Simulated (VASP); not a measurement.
Set up this calculation in VASP 6.6.1, as the native input.

```yaml
Task: single point
Functional: PBE0
Potentials_or_basis: VASP PAW PBE potentials, release 64 (Lu, O, Si)
Cutoff: 520 eV
k_mesh: 3 × 3 × 1
Occupations: fermi-dirac, width 0.1 eV
Spin: no spin polarisation
Dipole_correction: no
Grid_for_exact_exchange_PRECFOCK: Normal
Further_INCAR_settings: ALGO = Normal; EDIFF = 1e-06; NBANDS = 44
Share_of_exact_exchange: 0.25
```

The system is LuSiO.

```
Lu O Si
1.0
     3.75774    0.00000    0.00000
     0.00000    3.75774    0.00000
     0.00000    0.00000    8.46559
Lu O Si
2 2 2
Direct
  0.00000 0.50000 0.27000
  0.50000 0.00000 0.73000
  0.00000 0.50000 0.62500
  0.50000 0.00000 0.37500
  0.00000 0.00000 0.00000
  0.50000 0.50000 0.00000
```

These files were run (other wordings do the same):

POSCAR

```
LuSiO
1.0
    3.7577410000      0.0000000000      0.0000000000
    0.0000000000      3.7577410000      0.0000000000
    0.0000000000      0.0000000000      8.4655920000
Lu O Si
2 2 2
Direct
    0.0000000000      0.5000000000      0.2700000000
    0.5000000000      0.0000000000      0.7300000000
    0.0000000000      0.5000000000      0.6250000000
    0.5000000000      0.0000000000      0.3750000000
    0.0000000000      0.0000000000      0.0000000000
    0.5000000000      0.5000000000      0.0000000000
```

INCAR.step1

```
SYSTEM = LuSiO
PREC = Accurate
ENCUT = 520
EDIFF = 1E-5
ISMEAR = -1
SIGMA = 0.1
LREAL = .FALSE.
LASPH = .TRUE.
NELM = 120
ALGO = Normal
ISIF = 2
LWAVE = .TRUE.
LCHARG = .FALSE.
GGA = PE
NBANDS = 44
GGA_COMPAT = .FALSE.
```

INCAR.step2

```
SYSTEM = LuSiO
PREC = Accurate
ENCUT = 520
EDIFF = 1E-6
ISMEAR = -1
SIGMA = 0.1
LREAL = .FALSE.
LASPH = .TRUE.
NELM = 120
ALGO = Normal
ISIF = 2
LWAVE = .FALSE.
LCHARG = .FALSE.
GGA = PE
LHFCALC = .TRUE.
AEXX = 0.25
PRECFOCK = Normal
ISTART = 1
NBANDS = 44
GGA_COMPAT = .FALSE.
```

KPOINTS

```
Automatic mesh
0
G
  3 3 1
  0 0 0
```

Potentials or basis: VASP PAW PBE potentials, release 64 (Lu, O, Si).

Run with:

```bash
$ cat potpaw_PBE.64/Lu/POTCAR potpaw_PBE.64/O/POTCAR potpaw_PBE.64/Si/POTCAR > POTCAR
$ cp INCAR.step1 INCAR
$ mpirun -np 1 vasp_std > vasp.out
$ cp INCAR.step2 INCAR
$ mpirun -np 1 vasp_std > vasp.out
```

It gave:

| Item | Value |
| --- | --- |
| Pressure | -19.8 GPa |
| Largest force | 4.489 eV/Å |
| Band gap on the k mesh | zero (bands 35 and 36 overlap by 1.23 eV) |

Caveat: the k points lie up to 0.74 Å⁻¹ apart, too coarse for converged energies and pressures of a metal; the PAW data sets were made with another functional, which shifts forces and pressure a little; spin-orbit coupling is left out, which moves the levels of the heavy elements.

Wall time 19 min on 1 thread of Oxide Virtual Turin-like Processor (shared host), peak memory 0.24 GiB.
